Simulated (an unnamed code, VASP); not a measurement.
## One calculation of CaSe, two programs

POSCAR

```
CaSe
1.0
    0.0000000000      2.9378597577      2.9776696370
    2.9378597577      0.0000000000      2.9776696370
    2.9378597577      2.9378597577      0.0000000000
Ca Se
1 1
Direct
    0.0000000000      0.0000000000      0.0000000000
    0.5000000000      0.5000000000      0.5000000000
```

The input INCAR.step1:

```
SYSTEM = CaSe
  PREC = Accurate
  ENCUT = 520
  ISMEAR = 0
  SIGMA = 0.01
  LREAL = .FALSE.
  LASPH = .TRUE.
  NELM = 60
  NBANDS = 15
  GGA = PE
  ALGO = Normal
  EDIFF = 1E-4
  LWAVE = .TRUE.
  LCHARG = .FALSE.
```

File INCAR.step2:

```
SYSTEM = CaSe
  PREC = Accurate
  ENCUT = 520
  EDIFF = 1E-6
  ISMEAR = 0
  SIGMA = 0.01
  LREAL = .FALSE.
  LASPH = .TRUE.
  NELM = 60
  ALGO = Normal
  ISIF = 2
  LWAVE = .FALSE.
  LCHARG = .FALSE.
  METAGGA = R2SCAN
  LMIXTAU = .TRUE.
  NBANDS = 15
  ISTART = 1
```

The input KPOINTS:

```
regular mesh
0
G
  8 8 8
  0 0 0
```

Input for the unnamed code:

```yaml
crystal:
  lattice:
    - [0.0, 2.9378597577, 2.977669637]
    - [2.9378597577, 0.0, 2.977669637]
    - [2.9378597577, 2.9378597577, 0.0]
  atoms:
    - { symbol: Ca, position: [0.0, 0.0, 0.0] }
    - { symbol: Se, position: [0.5, 0.5, 0.5] }
kpoints:
  mp_grid: { grid: [8, 8, 8] }
  band_path:
    path:
      - [0.0, 0.0, 0.0]
      - [0.5, 0.0, 0.5]
      - [0.625, 0.25, 0.625]
      - [0.375, 0.375, 0.75]
      - [0.5, 0.5, 0.5]
      - [0.5, 0.25, 0.75]
      - [0.0, 0.5, 0.5]
    npoints: 1
hamiltonian:
  xc: r2scan
scf:
  occupations: { method: fixed }
  n_extra_bands: 4
output:
  forces: true
  stress: true
  eigenvalues: true
```

Change from the starting cell: epitaxial_xy strain -1.0%.

Alike in both runs: task single point; functional r2SCAN; k mesh 8 × 8 × 8; no spin polarisation.

```csv
,VASP,unnamed code
version,VASP 6.6.1,unnamed code
potentials or method,"VASP PAW PBE potentials, release 64 (Ca_sv, Se)","plane waves, PAW"
plane-wave cutoff (eV),520,500
occupations,"gaussian, width 0.01 eV",fixed
valence electrons in the cell,16,26
```

The unnamed code gave:

| Item | Value |
| --- | --- |
| gap on the k mesh at the Fermi level (eV) | 2.47 |
| pressure (GPa) | 0.9 |
| traceless stress, the component that is largest in VASP (GPa) | -0.92 |

Q: Which values does VASP return?

A: gap on the k mesh at the Fermi level (eV): 2.47; pressure (GPa): 1.2; traceless stress, the component that is largest in VASP (GPa): -0.94.

VASP's potentials were made for PBE, not for r2SCAN. VASP's potentials hold 16 valence electrons a cell and the unnamed code's 26, so a difference there can come from the potentials and not from the codes.

How long it took:

|  | unnamed code | VASP |
| --- | --- | --- |
| wall time | 4.8 s | not given |
| run on | 2 threads | 1 core |
| processor | Arm Neoverse V1 | virtual AMD Turin |
| launch command | `dft run input.yaml --threads 2 --pin off --max-ram 2211MiB --backend cpu --events-out ev --progress --plain --runs-dir out` | `mpirun -np 1 vasp_std > vasp.out` |

Each time is that of a single run on a host shared with other jobs, which can slow it. A run may also have computed things that aren't shown. The unnamed code was a development build. These times show the scale of the cost.
